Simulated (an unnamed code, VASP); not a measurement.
**TiAl24Cl4O36: VASP beside the unnamed code**

```
Al O Ti Cl
1.0
     9.51800    0.00000    0.00000
    -4.75900    8.24283    0.00000
     0.00000    0.00000   21.50635
Al O Ti Cl
24 36 1 4
Direct
  0.00000 0.00000 0.21692
  0.33333 0.16658 0.29727
  0.98646 0.99667 0.38011
  0.33333 0.16667 0.11625
  0.16667 0.33333 0.19418
  0.16580 0.33264 0.31692
  0.00000 0.50000 0.21692
  0.33535 0.66782 0.30394
  0.99996 0.50006 0.36406
  0.33333 0.66667 0.11625
  0.16667 0.83333 0.19418
  0.16744 0.83324 0.31691
  0.50000 0.00000 0.21692
  0.83243 0.16468 0.30395
  0.50328 0.98989 0.38019
  0.83333 0.16667 0.11625
  0.66667 0.33333 0.19418
  0.66674 0.33418 0.31689
  0.50000 0.50000 0.21692
  0.83220 0.66760 0.30388
  0.51043 0.51372 0.38022
  0.83333 0.66667 0.11625
  0.66667 0.83333 0.19418
  0.66663 0.83338 0.31466
  0.15312 0.00000 0.15521
  0.00000 0.15312 0.15521
  0.34688 0.34688 0.15521
  0.48575 0.17010 0.36608
  0.32998 0.31590 0.36633
  0.18435 0.01443 0.36607
  0.01128 0.33476 0.25766
  0.16855 0.17821 0.25820
  0.32280 0.48404 0.25959
  0.15312 0.50000 0.15521
  0.00000 0.65312 0.15521
  0.34688 0.84688 0.15521
  0.49516 0.67630 0.35660
  0.32804 0.82361 0.35470
  0.18043 0.50347 0.35910
  0.01597 0.83876 0.25955
  0.16524 0.67651 0.25766
  0.32181 0.99030 0.25815
  0.65312 0.00000 0.15521
  0.50000 0.15312 0.15521
  0.84688 0.34688 0.15521
  0.99556 0.17203 0.35471
  0.82294 0.31957 0.35910
  0.68109 0.00485 0.35663
  0.50958 0.33143 0.25816
  0.66126 0.17721 0.25956
  0.82349 0.48873 0.25763
  0.65312 0.50000 0.15521
  0.50000 0.65312 0.15521
  0.84688 0.84688 0.15521
  0.99658 0.67714 0.35910
  0.82365 0.81887 0.35656
  0.67643 0.50453 0.35458
  0.51077 0.83269 0.25590
  0.66734 0.67817 0.25585
  0.82191 0.98929 0.25590
  0.33325 0.16697 0.43577
  0.50752 0.46351 0.47838
  0.03632 0.04209 0.47840
  0.45657 0.99413 0.47843
  0.33296 0.16733 0.54644
```

Alike in both runs: task single point; functional PBE; dispersion D3(BJ); k mesh 1 × 1 × 1; occupations gaussian, width 0.03 eV; collinear spin.

```csv
,VASP,unnamed code
version,VASP 6.6.1,unnamed code
potentials or method,"VASP PAW PBE potentials, release 64 (Al, O, Ti_sv, Cl)","scalar-relativistic, plane waves, PAW"
plane-wave cutoff (eV),520,420
valence electrons in the cell,328,328
```

The unnamed code gave:

* rms of the force components (eV/Å): 1.150
* net moment per atom (μB): 0.00

Question: Which values does VASP return?

Answer: rms of the force components (eV/Å): 1.146; net moment per atom (μB): 0.00.

The unnamed code's warnings: seeded moment not kept.

How long it took:

- unnamed code: 3.8 s of wall time on 1 NVIDIA H100 GPU, with 4 threads of an AMD EPYC 7R13 (Zen 3).

Each run was timed once on a host shared with other jobs, which can slow it. A run may also have computed things that aren't shown. The unnamed code was a development build.
